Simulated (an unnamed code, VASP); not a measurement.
Two plane-wave programs on Hf2Si

File INCAR:

```
PREC = Accurate ; ENCUT = 520
EDIFF = 1E-6 ; ISMEAR = 0
SIGMA = 0.15 ; LREAL = False
LASPH = True ; NELM = 100
ALGO = Fast ; ISIF = 2
LWAVE = False ; LCHARG = False
GGA = PS ; NBANDS = 33
```

The input KPOINTS:

```
regular mesh
0
Gamma
  14 14 14
```

File POSCAR:

```
Hf2Si
1.0
   -3.3470731420      3.3470731420      2.4325583004
    3.3470731420     -3.3470731420      2.4325583004
    3.3470731420      3.3470731420     -2.4325583004
Hf Si
4 2
Direct
    0.8432528484      0.6567471516      0.5000000000
    0.3432528484      0.8432528484      0.1865056968
    0.1567471516      0.3432528484      0.5000000000
    0.6567471516      0.1567471516      0.8134943032
    0.7500000000      0.7500000000      0.0000000000
    0.2500000000      0.2500000000      0.0000000000
```

Input for the unnamed code:

```yaml
crystal:
  lattice:
    - [-3.347073142, 3.347073142, 2.4325583004]
    - [3.347073142, -3.347073142, 2.4325583004]
    - [3.347073142, 3.347073142, -2.4325583004]
  atoms:
    - { symbol: Hf, position: [0.8432528484, 0.6567471516, 0.5] }
    - { symbol: Hf, position: [0.3432528484, 0.8432528484, 0.1865056968] }
    - { symbol: Hf, position: [0.1567471516, 0.3432528484, 0.5] }
    - { symbol: Hf, position: [0.6567471516, 0.1567471516, 0.8134943032] }
    - { symbol: Si, position: [0.75, 0.75, 0.0] }
    - { symbol: Si, position: [0.25, 0.25, 0.0] }
basis:
  ecutwfc: 420
kpoints:
  mp_grid: { grid: [14, 14, 14] }
hamiltonian:
  xc: pbesol
scf:
  occupations: { method: gaussian, width: 0.15 }
output:
  forces: true
  stress: true
  eigenvalues: true
```

Alike in both runs: task single point; functional PBEsol; k mesh 14 × 14 × 14; occupations gaussian, width 0.15 eV; no spin polarisation.

|  | VASP | unnamed code |
| --- | --- | --- |
| version | VASP 6.6.1 | unnamed code |
| potentials or method | VASP PAW PBE potentials, release 64 (Hf_pv, Si) | scalar-relativistic, plane waves, PAW |
| plane-wave cutoff (eV) | 520 | 420 |
| valence electrons in the cell | 48 | 112 |

VASP gave:

- gap on the k mesh at the Fermi level (eV): none
- pressure (GPa): 0.6
- traceless stress, the component that is largest in VASP (GPa): 11.86
- rms of the force components (eV/Å): 0.086

Which values does the unnamed code return?

gap on the k mesh at the Fermi level (eV): none; pressure (GPa): 0.8; traceless stress, the component that is largest in VASP (GPa): 11.90; rms of the force components (eV/Å): 0.082.

VASP's potentials were made for PBE, not for PBEsol. Atom by atom the forces differ by 0.003 eV/Å (rms over components). A gap of «none» marks a metal or a gap that the smearing closes. With one functional, cell and mesh, what is left measures potentials, basis and numerics. VASP's potentials hold 48 valence electrons a cell and the unnamed code's 112, so a difference there can come from the potentials and not from the codes.

Neither program's run includes spin-orbit coupling.

Run times:

|  | unnamed code | VASP |
| --- | --- | --- |
| wall time | 145 s | not given |
| run on | 1 thread | 1 core |
| processor | Arm Neoverse V1 | Intel Xeon Platinum 8259CL (Skylake/Cascade Lake) |
| launch command | `dft run input.yaml --threads 1 --pin off --max-ram 2560MiB --backend cpu --events-out ev --progress --plain --runs-dir out` | `mpirun -np 1 vasp_std > vasp.out` |

Each run was timed once on a host shared with other jobs, which can slow it. A time includes anything else that the run computed. The unnamed code was a development build. These times show the scale of the cost.
